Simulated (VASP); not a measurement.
Here is a VASP 6.6.1 calculation.

INCAR

```
SYSTEM = InP
ALGO = Normal
DIPOL = 0.5 0.5 0.500
EDIFF = 1E-6
ENCUT = 400
GGA = PE
GGA_COMPAT = .False.
IDIPOL = 3
ISIF = 2
ISMEAR = 0
LASPH = .True.
LCHARG = .False.
LDIPOL = .True.
LREAL = .False.
LWAVE = .False.
NBANDS = 16
NELM = 120
NELMDL = -8
PREC = Accurate
SIGMA = 0.02
```

The input KPOINTS:

```
k-points
0
Gamma
  9 9 1
  0 0 0
```

POSCAR

```
InP
1.0
    4.2256701244      0.0000000000      0.0000000000
   -2.1128350622      3.6595376757      0.0000000000
    0.0000000000      0.0000000000     28.0000000000
In P
1 1
Direct
    0.3333333333      0.6666666667      0.5088928571
    0.6666666667      0.3333333333      0.4911071429
```

Potentials or basis: VASP PAW PBE potentials, release 64 (In_d, P).

Command:

```bash
$ cat potpaw_PBE.64/In_d/POTCAR potpaw_PBE.64/P/POTCAR > POTCAR
$ mpirun -np 1 vasp_std > vasp.out
```

**Question.** Estimate the largest force.

**Answer.** 0.017 eV/Å.

**Question.** Estimate the band gap on the k mesh.

**Answer.** 1.05 eV (least direct gap 1.25 eV).

Forces on the atoms (eV/Å):
```
In   0.000  0.000 -0.017
P    0.000  0.000  0.017
```

Caveat: spin-orbit coupling is left out, which moves the levels of the heavy elements.

The PBE single point behind this (2 atoms in its input) took 1.8 min (wall time) on one MPI rank of Intel Xeon (Emerald Rapids). The host was shared with other jobs, which can slow a run.
